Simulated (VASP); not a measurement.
BaCuC2O6, 10 atoms in the cell. Symmetry: R32, No. 155, trigonal system. The conventional cell has a = 4.952 Å, b = 4.952 Å, c = 16.552 Å, α = 90.00°, β = 90.00°, γ = 120.00°. Within 3.5 Å of Ba (site symmetry 32) lie 12 O at 2.68 to 3.14 Å and 6 C at 3.23 Å. Cu (site symmetry 32) has 6 O at 2.07 Å within 2.7 Å. C (site symmetry 3) has 3 O at 1.26 Å within 1.7 Å. Within 1.7 Å of O (site symmetry 1) lie 1 C at 1.26 Å. 

| Quantity | Value |
| --- | --- |
| Program | VASP 6.6.1 |
| Task | single point |
| Functional | r2SCAN |
| Potentials or basis | VASP PAW PBE potentials, release 64 (Ba_sv, Cu, C, O) |
| Cutoff | 520 eV |
| k mesh | 4 × 4 × 4 |
| Occupations | methfessel-paxton, width 0.025 eV |
| Spin | no spin polarisation |
| Hubbard terms | Cu d U = 6.21 eV |
| Dipole correction | no |
| Further INCAR settings | ALGO = Normal; EDIFF = 1e-06; NBANDS = 44 |

Potentials or basis: VASP PAW PBE potentials, release 64 (Ba_sv, Cu, C, O).

Command:

```bash
$ cat potpaw_PBE.64/Ba_sv/POTCAR potpaw_PBE.64/Cu/POTCAR potpaw_PBE.64/C/POTCAR potpaw_PBE.64/O/POTCAR > POTCAR
$ cp INCAR.step1 INCAR
$ mpirun -np 1 vasp_std > vasp.out
$ cp INCAR.step2 INCAR
$ mpirun -np 1 vasp_std > vasp.out
```

Hardware: 1 thread of Intel(R) Xeon(R) 6975P-C (Granite Rapids), on a shared host.

Estimate the wall time of this run.

Run time: 2.7 min on 1 thread of Intel(R) Xeon(R) 6975P-C (Granite Rapids) (shared host), peak memory 0.33 GiB. Counts: k points 13.
